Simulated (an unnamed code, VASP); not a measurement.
# Two plane-wave programs on Si

The input POSCAR:

```
Si
1.0
    3.4824432607      0.0000000000      0.0000000000
    0.0000000000      4.9249184894      0.0000000000
    0.0000000000      0.0000000000      4.2216895945
Si
4
Direct
    0.0000000000      0.0234710178      0.0000000000
    0.5000000000      0.5234710178      0.5000000000
    0.0000000000      0.2265289822      0.5000000000
    0.5000000000      0.7265289822      0.0000000000
```

INCAR.step1

```
SYSTEM = Si
PREC = Accurate
ENCUT = 550
ISMEAR = 0
SIGMA = 0.1
LREAL = .False.
LASPH = .True.
NELM = 120
NBANDS = 16
GGA = PE
ALGO = Normal
EDIFF = 1E-5
LWAVE = .True.
LCHARG = .False.
GGA_COMPAT = .False.
```

Contents of INCAR.step2:

```
SYSTEM = Si
PREC = Accurate
ENCUT = 550
EDIFF = 1E-6
ISMEAR = 0
SIGMA = 0.1
LREAL = .False.
LASPH = .True.
NELM = 120
ALGO = Normal
ISIF = 2
LWAVE = .False.
LCHARG = .True.
METAGGA = R2SCAN
LMIXTAU = .True.
LELF = .True.
LVHAR = .True.
NBANDS = 16
ISTART = 1
GGA_COMPAT = .False.
```

KPOINTS

```
Automatic mesh
0
Gamma
  12 8 10
  0 0 0
```

Input for the unnamed code:

```yaml
crystal:
  lattice:
    - [3.4824432607, 0.0, 0.0]
    - [0.0, 4.9249184894, 0.0]
    - [0.0, 0.0, 4.2216895945]
  atoms:
    - { symbol: Si, position: [0.0, 0.0234710178, 0.0] }
    - { symbol: Si, position: [0.5, 0.5234710178, 0.5] }
    - { symbol: Si, position: [0.0, 0.2265289822, 0.5] }
    - { symbol: Si, position: [0.5, 0.7265289822, 0.0] }
basis:
  ecutwfc: 500
kpoints:
  mp_grid: { grid: [12, 8, 10] }
  band_path:
    path:
      - [[0.0, 0.0, 0.0], [0.0, 1.0, 0.0], [-0.25, 1.0, 0.0]]
      - [[-0.75, 0.0, 0.0], [0.0, 0.0, 0.0], [0.0, 0.0, 0.86740453]]
      - [[0.0, 1.0, 0.13259547], [0.0, 1.0, 0.0]]
      - [[0.0, 0.0, 0.0], [-0.5, 0.5, 0.0], [-0.5, 0.5, 0.5], [0.0, 0.5, 0.5], [0.0, 0.0, 0.0], [-0.5, 0.0, 0.5], [-0.5, 0.5, 0.5]]
    npoints: 10
hamiltonian:
  xc: r2scan
  pseudopotentials: { kind: paw }
scf:
  occupations: { method: gaussian, width: 0.1 }
  n_extra_bands: 8
output:
  forces: true
  stress: true
  eigenvalues: true
  dos: { projected: false, de: 0.02, nscf_kmesh: { grid: [18, 12, 15] } }
  write_density: true
  write_potential: true
  elf: true
  volumetric_format: npy
```

Alike in both runs: task single point; functional r2SCAN; k mesh 12 × 8 × 10; occupations gaussian, width 0.1 eV; no spin polarisation.

|  | VASP | unnamed code |
| --- | --- | --- |
| version | VASP 6.6.1 | unnamed code |
| potentials or method | VASP PAW PBE potentials, release 64 (Si) | scalar-relativistic, plane waves, PAW |
| plane-wave cutoff (eV) | 550 | 500 |
| valence electrons in the cell | 16 | 16 |

VASP gave:

```
gap on the k mesh at the Fermi level (eV)                     : none
pressure (GPa)                                                : 8.6
traceless stress, the component that is largest in VASP (GPa) : -11.25
rms of the force components (eV/Å)                            : 0.120
```

Problem. Estimate the unnamed code's values.

Solution. gap on the k mesh at the Fermi level (eV): none; pressure (GPa): 8.8; traceless stress, the component that is largest in VASP (GPa): -11.07; rms of the force components (eV/Å): 0.110.

VASP's potentials were made for PBE, not for r2SCAN. Atom by atom the forces differ by 0.010 eV/Å (rms over components). A gap of «none» marks a metal or a gap that the smearing closes.

Time and hardware:

- unnamed code: 7.4 s of wall time on 4 threads of an Intel Xeon 6975P-C (Granite Rapids), started by `dft run input.yaml --threads 4 --pin off --max-ram 10240MiB --backend cpu --events-out ev --progress --plain --runs-dir out`.

Each time is that of a single run on a host shared with other jobs, which can slow it. A time includes anything else that the run computed. The unnamed code was a development build.
